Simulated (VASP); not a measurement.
Set up this calculation in VASP 6.6.1, as the native input.

```
Task                   : single point
Functional             : PBEsol
Potentials or basis    : VASP PAW PBE potentials, release 64 (Ta_sv_GW, N)
Cutoff                 : 700 eV
k mesh                 : 18 × 18 × 8
Occupations            : gaussian, width 0.15 eV
Spin                   : no spin polarisation
Dipole correction      : no
Further INCAR settings : ALGO = Normal; EDIFF = 1e-06; NBANDS = 26
```

The structure of TaN lies in POSCAR:

```
TaN
1.0
    3.1630518843      0.0000000000      0.0000000000
   -1.5815259422      2.7392832853      0.0000000000
    0.0000000000      0.0000000000      6.1312285409
Ta N
2 2
Direct
    0.3333333333      0.6666666667      0.0301041378
    0.6666666667      0.3333333333      0.5301041378
    0.3333333333      0.6666666667      0.3548958622
    0.6666666667      0.3333333333      0.8548958622
```

The input as run:

INCAR

```
  PREC = Accurate
  ENCUT = 700
  EDIFF = 1E-6
  ISMEAR = 0
  SIGMA = 0.15
  LREAL = False
  LASPH = True
  NELM = 120
  ALGO = Normal
  ISIF = 2
  LWAVE = False
  LCHARG = False
  GGA = PS
  NBANDS = 26
  GGA_COMPAT = False
```

KPOINTS

```
Automatic mesh
0
Gamma
  18 18 8
```

Potentials or basis: VASP PAW PBE potentials, release 64 (Ta_sv_GW, N).

Run with:

```bash
$ cat potpaw_PBE.64/Ta_sv_GW/POTCAR potpaw_PBE.64/N/POTCAR > POTCAR
$ mpirun -np 1 vasp_std > vasp.out
```

It gave:

* Pressure: -9.9 GPa
* Largest force: 0.027 eV/Å
* Band gap on the k mesh: zero (bands 18 and 19 overlap by 0.46 eV)

Caveat: the cell stands under tension; the PAW data sets were made with another functional, which shifts forces and pressure a little; spin-orbit coupling is left out, which moves the levels of the heavy elements.

Run time: 3.3 min on 1 thread of Intel(R) Xeon(R) 6975P-C (Granite Rapids) (shared host), peak memory 0.47 GiB.
